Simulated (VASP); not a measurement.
# Au (I4/mmm) in VASP: further runs

Au is run at these levels: r2SCAN; tasks: single point.

Everything below comes from runs of VASP 6.6.1. Logs are shortened: lines on timing, memory, paths and dates and some standing lists are left out, and cuts for length are marked.

### 1 The cell of the first run

Symmetry: I4/mmm, No. 139, tetragonal system. The conventional cell has a = 3.079 Å, b = 3.079 Å, c = 3.701 Å, α = 90.00°, β = 90.00°, γ = 90.00°. Au (site symmetry 4/mmm) has 14 Au at 2.86 to 3.70 Å within 3.8 Å.

### 2 Single point, r2SCAN

Input file POSCAR:

```
Au
1.0
    0.0000000000      2.1768586853      1.8503298825
    2.1768586853      0.0000000000      1.8503298825
    2.1768586853      2.1768586853      0.0000000000
Au
1
Direct
    0.0000000000      0.0000000000      0.0000000000
```

Input file INCAR.step1:

```
PREC = Accurate ; ENCUT = 520
ISMEAR = 0 ; SIGMA = 0.15
LREAL = False ; LASPH = True
NELM = 60 ; NBANDS = 12
GGA = PE ; ALGO = Normal
EDIFF = 1E-4 ; LWAVE = True
LCHARG = False
```

Input file INCAR.step2:

```
PREC = Accurate ; ENCUT = 520
EDIFF = 1E-6 ; ISMEAR = 0
SIGMA = 0.15 ; LREAL = False
LASPH = True ; NELM = 60
ALGO = Normal ; ISIF = 2
LWAVE = False ; LCHARG = False
METAGGA = R2SCAN ; LMIXTAU = True
NBANDS = 12 ; ISTART = 1
```

Input file KPOINTS:

```
regular mesh
0
Gamma
  28 28 28
```

Potentials or basis: VASP PAW PBE potentials, release 64 (Au).

Launch:

```console
cat potpaw_PBE.64/Au/POTCAR > POTCAR
cp INCAR.step1 INCAR
mpirun -np 1 vasp_std > vasp.out
cp INCAR.step2 INCAR
mpirun -np 1 vasp_std > vasp.out
```

OUTCAR:

```text
PREC = Accurate
   ENCUT = 520
   EDIFF = 1E-6
   ISMEAR = 0
   LREAL = False
   LASPH = True
   NELM = 60
   ISIF = 2
   METAGGA = R2SCAN
   ISTART = 1

 ion  position               nearest neighbor table
   1  0.000  0.000  0.000-

  LATTYP: Found a body centered tetragonal cell.
 ALAT       =     3.0785430761
 C/A-ratio  =     1.2020815280

  Lattice vectors:

 A1 = (   0.0000000000,  -2.1768586853,  -1.8503298825)
 A2 = (   0.0000000000,   2.1768586853,  -1.8503298825)
 A3 = (   2.1768586853,   0.0000000000,   1.8503298825)

Analysis of symmetry for initial positions (statically):
=====================================================================
 Subroutine PRICEL returns:
 Original cell was already a primitive cell.

 Routine SETGRP: Setting up the symmetry group for a
 body centered tetragonal supercell.

 Subroutine GETGRP returns: Found 16 space group operations
 (whereof 16 operations were pure point group operations)
 out of a pool of 16 trial point group operations.

The static configuration has the point symmetry D_4h.

Analysis of symmetry for dynamics (positions and initial velocities):
=====================================================================
 Subroutine PRICEL returns:
 Original cell was already a primitive cell.

 Routine SETGRP: Setting up the symmetry group for a
 body centered tetragonal supercell.

 Subroutine GETGRP returns: Found 16 space group operations
 (whereof 16 operations were pure point group operations)
 out of a pool of 16 trial point group operations.

The dynamic configuration has the point symmetry D_4h.

 Subroutine INISYM returns: Found 16 space group operations
 (whereof 16 operations are pure point group operations),
 and found     1 'primitive' translations

----------------------------------------------------------------------------------------

                                     Primitive cell

  volume of cell :      17.5364

  direct lattice vectors                    reciprocal lattice vectors
     0.000000000  2.176858685  1.850329883    -0.229688773  0.229688773  0.270222086
     2.176858685  0.000000000  1.850329883     0.229688773 -0.229688773  0.270222086
     2.176858685  2.176858685  0.000000000     0.229688773  0.229688773 -0.270222086

  length of vectors
     2.856997447  2.856997447  3.078543076     0.422532650  0.422532650  0.422532650

  position of ions in fractional coordinates (direct lattice)
     0.000000000  0.000000000  0.000000000

  ion indices of the primitive-cell ions
   primitive index   ion index
                 1           1

----------------------------------------------------------------------------------------

 KPOINTS: regular mesh

Automatic generation of k-mesh.
 Grid dimensions read from file:
 generate k-points for:   28   28   28

 Generating k-lattice:

  Cartesian coordinates                     Fractional coordinates (reciprocal lattice)
    -0.008203170  0.008203170  0.009650789     0.035714286 -0.000000000  0.000000000
     0.008203170 -0.008203170  0.009650789    -0.000000000  0.035714286  0.000000000
     0.008203170  0.008203170 -0.009650789     0.000000000  0.000000000  0.035714286

  Length of vectors
     0.015090452  0.015090452  0.015090452

  Shift w.r.t. Gamma in fractional coordinates (k-lattice)
     0.000000000  0.000000000  0.000000000

 Subroutine IBZKPT returns following result:
 ===========================================

 Found   1639 irreducible k-points:

 Following reciprocal coordinates:
            Coordinates               Weight
  0.000000  0.000000  0.000000      1.000000
  0.035714  0.000000  0.000000      8.000000
  0.071429  0.000000  0.000000      8.000000
  0.107143 -0.000000  0.000000      8.000000
  0.142857  0.000000  0.000000      8.000000
  0.178571  0.000000  0.000000      8.000000
[... 16 lines left out ...]
  0.285714  0.035714  0.000000      8.000000
  0.321429  0.035714  0.000000      8.000000
 [... further k-points ...]
   k-points           NKPTS =   1639   k-points in BZ     NKDIM =   1639   number of bands    NBANDS=     12
   number of dos      NEDOS =    301   number of ions     NIONS =      1
   total plane-waves  NPLWV =  13824
   dimension x,y,z NGX =    24 NGY =   24 NGZ =   24
   dimension x,y,z NGXF=    48 NGYF=   48 NGZF=   48
   ions per type =               1
   NGX,Y,Z   is equivalent  to a cutoff of  13.97, 13.97, 12.96 a.u.
   NGXF,Y,Z  is equivalent  to a cutoff of  27.93, 27.93, 25.92 a.u.
 SYSTEM =  unknown system
   PREC   = accura    normal or accurate (medium, high low for compatibility)
   ISTART =      1    job   : 0-new  1-cont  2-samecut
   ICHARG =      0    charge: 1-file 2-atom 10-const
   ISPIN  =      1    spin polarized calculation?
   LNONCOLLINEAR =      F non collinear calculations
   LSORBIT =      F    spin-orbit coupling
   LASPH  =      T    aspherical Exc in radial PAW
   ENCUT  =  520.0 eV  38.22 Ry    6.18 a.u.   5.31  5.31  5.72*2*pi/ulx,y,z
   NELM   =     60;   NELMIN=  2; NELMDL=  0     # of ELM steps
   EDIFF  = 0.1E-05   stopping-criterion for ELM
   LREAL  =      F    real-space projection
   EDIFFG = 0.1E-04   stopping-criterion for IOM
   NSW    =      0    number of steps for IOM
   IBRION =     -1    ionic relax: 0-MD 1-quasi-New 2-CG
   NFREE  =      0    steps in history (QN), initial steepest desc. (CG)
   ISIF   =      2    stress and relaxation
   ISYM   =      2    0-nonsym 1-usesym 2-fastsym
   POTIM  = 0.5000    time-step for ionic-motion
   TEBEG  =    0.0;   TEEND  =   0.0 temperature during run
   PSTRESS=    0.0 pullay stress
   NELECT =      11.0000    total number of electrons
   NUPDOWN=      -1.0000    fix difference up-down
   EMIN   =  10.00;   EMAX   =-10.00  energy-range for DOS
   EFERMI =   0.00;   METHOD = LEGACY
   ISMEAR =     0;   SIGMA  =   0.15  broadening in eV -4-tet -1-fermi 0-gaus
   EFERMI_NEDOS =   21; number of points for ismear=-14 and -15
   IALGO  =     38    algorithm
   IMIX   =      4    mixing-type and parameters
     AMIX     =   0.40;   BMIX     =  1.00
     AMIX_MAG =   1.60;   BMIX_MAG =  1.00
  volume/ion in A,a.u.               =      17.54       118.34
  Fermi-wavevector in a.u.,A,eV,Ry     =   1.401391  2.648244 26.720420  1.963895
  Thomas-Fermi vector in A             =   2.524257
   LORBIT       =      0    0 simple, 1 ext, 2 COOP (PROOUT), +10 PAW based schemes
   METAGGA = R2SCAN    functional components
   LHFCALC =     F    Hartree Fock is set to
   AEXX    =    0.0000 exact exchange contribution
   IVDW    =     0    specifies the selected vdW correction
   LEPSILON=     F    determine dielectric tensor
   LRPA    =     F    only Hartree local field effects (RPA)
 non-spin polarized calculation
 Gauss-broadening in eV      SIGMA  =   0.15
  energy-cutoff  :      520.00
  volume of cell :       17.54
 maximum number of plane-waves:       495
 NGX is ok and might be reduce to    24

 number of electron      11.0000000 magnetization

 Free energy of the ion-electron system (eV)
  ---------------------------------------------------
  ext. energy  EPLUGINS =         0.00000000
  ---------------------------------------------------
  free energy    TOTEN  =       -50.58543697 eV

  energy without entropy =      -50.58201406  energy(sigma->0) =      -50.58372551

 E-fermi :   8.8911     XC(G=0): -13.4242

 val. band max:        8.8854168205   @ k =   0.4286   0.3571   0.0357
 cond. band min:       8.8930276430   @ k =  -0.2857   0.2143   0.1786
 fundamental gap:      0.0076108225
 Fermi energy:         8.8911045483

 k-point     1 :       0.0000    0.0000    0.0000
  band No.  band energies     occupation
      1      -0.9155      2.00000
      2       3.7527      2.00000
      3       3.7527      2.00000
      4       4.7319      2.00000
      5       4.9547      2.00000
      6       6.0106      2.00000
      7      24.6558      0.00000
      8      27.2905      0.00000
      9      27.2905      0.00000
     10      30.1459      0.00000
     11      33.7538      0.00000
     12      35.7411      0.00000

 k-point     2 :       0.0357    0.0000    0.0000
  band No.  band energies     occupation
      1      -0.8697      2.00000
      2       3.7546      2.00000
      3       3.7673      2.00000
      4       4.7333      2.00000
      5       4.9507      2.00000
      6       5.9992      2.00000
      7      24.6997      0.00000
      8      27.1942      0.00000
      9      27.3436      0.00000
     10      29.9084      0.00000
     11      34.0433      0.00000
     12      34.9793      0.00000

 k-point     3 :       0.0714    0.0000    0.0000
  band No.  band energies     occupation
      1      -0.7337      2.00000
      2       3.7594      2.00000
      3       3.8058      2.00000
      4       4.7432      2.00000
      5       4.9409      2.00000
      6       5.9673      2.00000
      7      24.8139      0.00000
      8      26.8265      0.00000
      9      27.5003      0.00000
     10      29.5290      0.00000
     11      33.5335      0.00000
     12      35.1245      0.00000

 k-point     4 :       0.1071   -0.0000    0.0000
  band No.  band energies     occupation
      1      -0.5123      2.00000
      2       3.7651      2.00000
      3       3.8516      2.00000
      4       4.7783      2.00000
      5       4.9313      2.00000
      6       5.9212      2.00000
      7      24.9133      0.00000
      8      26.1328      0.00000
      9      27.7511      0.00000
     10      29.3909      0.00000
     11      32.4165      0.00000
     12      34.1943      0.00000

 k-point     5 :       0.1429    0.0000    0.0000
  band No.  band energies     occupation
      1      -0.2150      2.00000
      2       3.7732      2.00000
      3       3.8803      2.00000
      4       4.8631      2.00000
      5       4.9278      2.00000
      6       5.8709      2.00000
      7      24.5474      0.00000
      8      25.5791      0.00000
      9      28.0768      0.00000
     10      29.5044      0.00000
     11      31.4615      0.00000
     12      33.1350      0.00000
[... 228 lines left out ...]
      1       0.5001      2.00000
      2       3.8599      2.00000
      3       3.8814      2.00000
      4       4.8536      2.00000
      5       5.2807      2.00000
      6       5.7380      2.00000
      7      22.3173      0.00000
      8      25.2685      0.00000
      9      28.0033      0.00000
     10      30.1374      0.00000
     11      31.1978      0.00000
     12      31.5753      0.00000

 k-point    22 :       0.2500    0.0357    0.0000
  band No.  band energies     occupation
      1       0.8811      2.00000
      2       3.8006      2.00000
      3       3.9796      2.00000
      4       4.8941      2.00000
      5       5.5435      2.00000
      6       5.7309      2.00000
      7      20.8704      0.00000
      8      25.0047      0.00000
      9      27.8296      0.00000
     10      30.7306      0.00000
     11      31.1833      0.00000
     12      31.1990      0.00000

 k-point    23 :       0.2857    0.0357    0.0000
  band No.  band energies     occupation
      1       1.2043      2.00000
      2       3.7265      2.00000
      3       4.2004      2.00000
      4       4.9158      2.00000
      5       5.7852      2.00000
      6       5.8369      2.00000
      7      19.3834      0.00000
      8      24.6303      0.00000
      9      27.3459      0.00000
     10      31.1958      0.00000
     11      31.2175      0.00000
     12      31.5199      0.00000

 k-point    24 :       0.3214    0.0357    0.0000
  band No.  band energies     occupation
      1       1.4257      2.00000
      2       3.6478      2.00000
      3       4.5703      2.00000
      4       4.9169      2.00000
      5       5.9181      2.00000
      6       6.1404      2.00000
      7      17.8902      0.00000
      8      24.2210      0.00000
      9      26.6960      0.00000
     10      31.1454      0.00000
     11      31.4923      0.00000
     12      32.2703      0.00000

 [... further k-points ...]

------------------------ aborting loop because EDIFF is reached ----------------------------------------

  FORCE on cell =-STRESS in cart. coord.  units (eV):
  Direction    XX          YY          ZZ          XY          YZ          ZX
  --------------------------------------------------------------------------------------
  -------------------------------------------------------------------------------------
  Total        0.0335303      0.0335303      0.1572649      0.0000000     -0.0000000     -0.0000000
  in kB        3.0634307      3.0634307     14.3682098      0.0000000     -0.0000000     -0.0000000
  external PRESSURE =       6.8316904 kB  Pullay stress =       0.0000000 kB

 VOLUME and BASIS-vectors are now :
 -----------------------------------------------------------------------------
  energy-cutoff  :      520.00
  volume of cell :       17.54
      direct lattice vectors                 reciprocal lattice vectors
     0.000000000  2.176858685  1.850329883    -0.229688773  0.229688773  0.270222086
     2.176858685  0.000000000  1.850329883     0.229688773 -0.229688773  0.270222086
     2.176858685  2.176858685  0.000000000     0.229688773  0.229688773 -0.270222086

 POSITION                                       TOTAL-FORCE (eV/Angst)
 -----------------------------------------------------------------------------------
      0.00000      0.00000      0.00000         0.000000      0.000000      0.000000
 -----------------------------------------------------------------------------------
    total drift:                               -0.000000      0.000000      0.000000

  FREE ENERGIE OF THE ION-ELECTRON SYSTEM (eV)
  ---------------------------------------------------
  free  energy   TOTEN  =       -50.5854369650 eV

  energy  without entropy=      -50.5820140611  energy(sigma->0) =      -50.58372551
```

Run time: 45 min. Hardware: 1 thread of Intel Xeon 8259CL, shared host; peak memory 0.41 GiB.

Results:

| Quantity | Value |
| --- | --- |
| Free energy | -50.5854 eV |
| Pressure | 0.7 GPa |
| Band gap on the k mesh | zero (an odd number of electrons rules out a gap without spin polarisation) |

Caveat: the PAW data sets were made with another functional, which shifts forces and pressure a little; spin-orbit coupling is left out, which moves the levels of the heavy elements.

### 3 Single point, r2SCAN

Input file POSCAR:

```
Au
1.0
    0.0000000000      1.9404813072      2.3285775686
    1.9404813072      0.0000000000      2.3285775686
    1.9404813072      1.9404813072      0.0000000000
Au
1
Direct
    0.0000000000      0.0000000000      0.0000000000
```

INCAR.step1 is that of step 2.

INCAR.step2 is that of step 2.

Input file KPOINTS:

```
Automatic mesh
0
Gamma
  28 28 28
```

Potentials or basis: VASP PAW PBE potentials, release 64 (Au).

Launch:

```console
cat potpaw_PBE.64/Au/POTCAR > POTCAR
cp INCAR.step1 INCAR
mpirun -np 1 vasp_std > vasp.out
cp INCAR.step2 INCAR
mpirun -np 1 vasp_std > vasp.out
```

Run time: 44 min. Hardware: 1 thread of Intel Xeon 8259CL, shared host; peak memory 0.4 GiB.

It converged, with:

```
Free energy            : -50.5457 eV
Pressure               : 2.9 GPa
Band gap on the k mesh : zero (an odd number of electrons rules out a gap without spin polarisation)
```

Stress tensor (GPa, compression positive):
```
 6.17  0.00  0.00
 0.00  6.17  0.00
 0.00  0.00 -3.75
```

Levels at points of the mesh, in eV from the Fermi level:
| k point | band 2 | band 3 | band 4 | band 5 | band 6 | band 7 | band 8 | band 9 | band 10 | band 11 |
| --- | --- | --- | --- | --- | --- | --- | --- | --- | --- | --- |
| (0.00, 0.00, 0.00) | -5.89 | -4.38 | -4.11 | -4.11 | -2.52 | 15.88 | 17.36 | 20.20 | 20.20 | 24.71 |
| (0.50, 0.00, 0.00) | -5.56 | -4.13 | -2.42 | -1.96 | -0.55 | 3.27 | 13.05 | 17.85 | 20.08 | 22.33 |
| (0.50, 0.50, 0.00) | -6.99 | -2.03 | -1.96 | -1.96 | -0.42 | 3.07 | 12.79 | 12.79 | 19.85 | 22.11 |
| (0.50, 0.00, 0.50) | -6.60 | -2.63 | -2.44 | -1.03 | 2.45 | 7.47 | 9.65 | 9.68 | 17.38 | 19.35 |

Caveat: the stress differs along the axes, from -4 to 6 GPa; the PAW data sets were made with another functional, which shifts forces and pressure a little; spin-orbit coupling is left out, which moves the levels of the heavy elements.
